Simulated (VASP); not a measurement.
# TaCl3F in VASP: a series of runs

The runs below take TaCl3F through single point, with PBE.

Everything below comes from runs of VASP 6.6.1. Logs are shortened: lines on timing, memory, paths and dates and some standing lists are left out, and cuts for length are marked.

## (1) The cell of the first run

It takes space group P4mm (No. 99, tetragonal). Conventional cell: a = 4.777 Å, b = 4.777 Å, c = 4.710 Å, α = 90.00°, β = 90.00°, γ = 90.00°. Ta (site symmetry 4mm) has 6 Cl at 2.34 to 2.39 Å within 3.1 Å. Within 3.1 Å of Cl (site symmetry 4mm) lie 2 Ta at 2.34 to 2.37 Å. Cl (site symmetry 2mm) has 2 Ta at 2.39 Å and 4 F at 3.29 to 3.42 Å and 8 Cl at 3.33 to 3.38 Å within 3.5 Å. F (site symmetry 4mm) has 12 Cl at 3.29 to 3.42 Å and 8 Ta at 4.10 to 4.14 Å within 4.3 Å.

The cell was generated, and may not be a known phase.

## (2) Single point, PBE

Contents of INCAR:

```
SYSTEM = TaCl3F
PREC = Accurate ; ENCUT = 600
EDIFF = 1E-6 ; ISMEAR = 0
SIGMA = 0.15 ; LREAL = .False.
LASPH = .True. ; NELM = 120
ALGO = Normal ; ISIF = 2
LWAVE = .False. ; LCHARG = .False.
GGA = PE ; NBANDS = 28
GGA_COMPAT = .False.
```

Contents of KPOINTS:

```
regular mesh
0
Gamma
  3 3 3
  0 0 0
```

Contents of POSCAR:

```
TaCl3F
1.0
    4.7770118581      0.0000000000      0.0000000000
    0.0000000000      4.7770118581      0.0000000000
    0.0000000000      0.0000000000      4.7101834628
Ta Cl F
1 3 1
Direct
    0.5000000000      0.5000000000      0.5006443527
    0.5000000000      0.5000000000      0.9980656376
    0.0000000000      0.5000000000      0.4892431597
    0.5000000000      0.0000000000      0.4892431597
    0.0000000000      0.0000000000      0.0088036903
```

Potentials or basis: VASP PAW PBE potentials, release 64 (Ta_pv, Cl, F).

On the command line:

```bash
$ cat potpaw_PBE.64/Ta_pv/POTCAR potpaw_PBE.64/Cl/POTCAR potpaw_PBE.64/F/POTCAR > POTCAR
$ mpirun -np 1 vasp_std > vasp.out
```

OUTCAR:

```text
SYSTEM = TaCl3F
   PREC = Accurate
   ENCUT = 600
   EDIFF = 1E-6
   ISMEAR = 0
   LREAL = .False.
   LASPH = .True.
   NELM = 120
   ISIF = 2
   GGA = PE

 ion  position               nearest neighbor table
   1  0.500  0.500  0.501-   2 2.34   2 2.37   4 2.39   3 2.39   4 2.39   3 2.39
   2  0.500  0.500  0.998-   1 2.34   1 2.37
   3  0.000  0.500  0.489-   1 2.39   1 2.39
   4  0.500  0.000  0.489-   1 2.39   1 2.39
   5  0.000  0.000  0.009-

  LATTYP: Found a simple tetragonal cell.
 ALAT       =     4.7770118581
 C/A-ratio  =     0.9860104188

  Lattice vectors:

 A1 = (   4.7770118581,   0.0000000000,   0.0000000000)
 A2 = (   0.0000000000,   4.7770118581,   0.0000000000)
 A3 = (   0.0000000000,   0.0000000000,   4.7101834628)

Analysis of symmetry for initial positions (statically):
=====================================================================
 Subroutine PRICEL returns:
 Original cell was already a primitive cell.

 Routine SETGRP: Setting up the symmetry group for a
 simple tetragonal supercell.

 Subroutine GETGRP returns: Found  8 space group operations
 (whereof  8 operations were pure point group operations)
 out of a pool of 16 trial point group operations.

The static configuration has the point symmetry C_4v.

Analysis of symmetry for dynamics (positions and initial velocities):
=====================================================================
 Subroutine PRICEL returns:
 Original cell was already a primitive cell.

 Routine SETGRP: Setting up the symmetry group for a
 simple tetragonal supercell.

 Subroutine GETGRP returns: Found  8 space group operations
 (whereof  8 operations were pure point group operations)
 out of a pool of 16 trial point group operations.

The dynamic configuration has the point symmetry C_4v.

 Subroutine INISYM returns: Found  8 space group operations
 (whereof  8 operations are pure point group operations),
 and found     1 'primitive' translations

----------------------------------------------------------------------------------------

                                     Primitive cell

  volume of cell :     107.4856

[... 70 lines left out ...]
   LNONCOLLINEAR =      F non collinear calculations
   LSORBIT =      F    spin-orbit coupling
   LASPH  =      T    aspherical Exc in radial PAW
   ENCUT  =  600.0 eV  44.10 Ry    6.64 a.u.   9.54  9.54  9.41*2*pi/ulx,y,z
   NELM   =    120;   NELMIN=  2; NELMDL= -5     # of ELM steps
   EDIFF  = 0.1E-05   stopping-criterion for ELM
   LREAL  =      F    real-space projection
   EDIFFG = 0.1E-04   stopping-criterion for IOM
   NSW    =      0    number of steps for IOM
   IBRION =     -1    ionic relax: 0-MD 1-quasi-New 2-CG
   NFREE  =      0    steps in history (QN), initial steepest desc. (CG)
   ISIF   =      2    stress and relaxation
   ISYM   =      2    0-nonsym 1-usesym 2-fastsym
   POTIM  = 0.5000    time-step for ionic-motion
   TEBEG  =    0.0;   TEEND  =   0.0 temperature during run
   PSTRESS=    0.0 pullay stress
   NELECT =      39.0000    total number of electrons
   NUPDOWN=      -1.0000    fix difference up-down
   EMIN   =  10.00;   EMAX   =-10.00  energy-range for DOS
   EFERMI =   0.00;   METHOD = LEGACY
   ISMEAR =     0;   SIGMA  =   0.15  broadening in eV -4-tet -1-fermi 0-gaus
   EFERMI_NEDOS =   21; number of points for ismear=-14 and -15
   IALGO  =     38    algorithm
   IMIX   =      4    mixing-type and parameters
     AMIX     =   0.40;   BMIX     =  1.00
     AMIX_MAG =   1.60;   BMIX_MAG =  1.00
  volume/ion in A,a.u.               =      21.50       145.07
  Fermi-wavevector in a.u.,A,eV,Ry     =   1.167651  2.206540 18.550289  1.363408
  Thomas-Fermi vector in A             =   2.304148
   LORBIT       =      0    0 simple, 1 ext, 2 COOP (PROOUT), +10 PAW based schemes
   GGA     = PE    functional components
   LHFCALC =     F    Hartree Fock is set to
   AEXX    =    0.0000 exact exchange contribution
   IVDW    =     0    specifies the selected vdW correction
   LEPSILON=     F    determine dielectric tensor
   LRPA    =     F    only Hartree local field effects (RPA)
 non-spin polarized calculation
 Gauss-broadening in eV      SIGMA  =   0.15
  energy-cutoff  :      600.00
  volume of cell :      107.49
 maximum number of plane-waves:      3647
 NGX is ok and might be reduce to    40
   NGX = 19   NGY = 19   NGZ = 19

 number of electron      39.0000000 magnetization

 Free energy of the ion-electron system (eV)
  ---------------------------------------------------
  ext. energy  EPLUGINS =         0.00000000
  ---------------------------------------------------
  free energy    TOTEN  =       -23.33200596 eV

  energy without entropy =      -23.25427239  energy(sigma->0) =      -23.29313917

 E-fermi :   2.2571     XC(G=0):  -9.0508

 val. band max:        2.1118319762   @ k =   0.0000   0.0000   0.0000
 cond. band min:       2.2908465640   @ k =   0.3333   0.3333   0.0000
 fundamental gap:      0.1790145878
 Fermi energy:         2.2570827406

 k-point     1 :       0.0000    0.0000    0.0000
  band No.  band energies     occupation
      1     -34.5974      2.00000
      2     -34.5858      2.00000
      3     -34.5858      2.00000
      4     -16.4793      2.00000
      5     -15.3658      2.00000
      6     -14.6060      2.00000
[... 175 lines left out ...]
     27       9.9214      0.00000
     28       9.9361      0.00000

------------------------ aborting loop because EDIFF is reached ----------------------------------------

  FORCE on cell =-STRESS in cart. coord.  units (eV):
  Direction    XX          YY          ZZ          XY          YZ          ZX
  --------------------------------------------------------------------------------------
  -------------------------------------------------------------------------------------
  Total       -0.4307290     -0.4307290      0.4261498      0.0000000     -0.0000000      0.0000000
  in kB       -6.4204313     -6.4204313      6.3521738      0.0000000     -0.0000000      0.0000000
  external PRESSURE =      -2.1628963 kB  Pullay stress =       0.0000000 kB

 VOLUME and BASIS-vectors are now :
 -----------------------------------------------------------------------------
  energy-cutoff  :      600.00
  volume of cell :      107.49
      direct lattice vectors                 reciprocal lattice vectors
     4.777011858  0.000000000  0.000000000     0.209335884  0.000000000  0.000000000
     0.000000000  4.777011858  0.000000000     0.000000000  0.209335884  0.000000000
     0.000000000  0.000000000  4.710183463     0.000000000  0.000000000  0.212305955

 POSITION                                       TOTAL-FORCE (eV/Angst)
 -----------------------------------------------------------------------------------
      2.38851      2.38851      2.35813         0.000000      0.000000     -0.069803
      2.38851      2.38851      4.70107         0.000000     -0.000000     -0.016301
      0.00000      2.38851      2.30443         0.000000      0.000000      0.034787
      2.38851      0.00000      2.30443         0.000000      0.000000      0.034787
      0.00000      0.00000      0.04147         0.000000      0.000000      0.016529
 -----------------------------------------------------------------------------------
    total drift:                                0.000000      0.000000      0.000086

  FREE ENERGIE OF THE ION-ELECTRON SYSTEM (eV)
  ---------------------------------------------------
  free  energy   TOTEN  =       -23.3320059597 eV

  energy  without entropy=      -23.2542723902  energy(sigma->0) =      -23.29313917
```

stdout:

```text
POSCAR found type information on POSCAR TaClF
 POSCAR found :  3 types and       5 ions
 scaLAPACK will be used
 LDA part: xc-table for (Slater+PW92), standard interpolation
 POSCAR, INCAR and KPOINTS ok, starting setup
 FFT: planning ... GRIDC
 FFT: planning ... GRID_SOFT
 FFT: planning ... GRID
 WAVECAR not read
 entering main loop
```

Wall time 23 s (1 thread of Intel Xeon 8481C, shared host); peak memory 0.25 GiB.

Results:

* Free energy: -23.3320 eV
* Pressure: -0.2 GPa
* Largest force: 0.070 eV/Å
* Band gap on the k mesh: zero (an odd number of electrons rules out a gap without spin polarisation)

Forces on the atoms (eV/Å):
```
Ta   0.000  0.000 -0.070
Cl   0.000  0.000 -0.016
Cl   0.000  0.000  0.035
Cl   0.000  0.000  0.035
F    0.000  0.000  0.017
```

Levels at points of the mesh, in eV from the Fermi level:
| k point | band 17 | band 18 | band 19 | band 20 | band 21 | band 22 |
| --- | --- | --- | --- | --- | --- | --- |
| (0.00, 0.00, 0.00) | -1.51 | -1.51 | -1.47 | -0.15 | -0.15 | -0.15 |

Caveat: the k points lie up to 0.44 Å⁻¹ apart, too coarse for converged energies and pressures of a metal; spin-orbit coupling is left out, which moves the levels of the heavy elements; an odd number of electrons without spin polarisation forces a metal; a magnetic or distorted state may lie lower.

[end of part 1 of 2]

The gap in the log of VASP goes by the Fermi energy; the results here count the filled bands.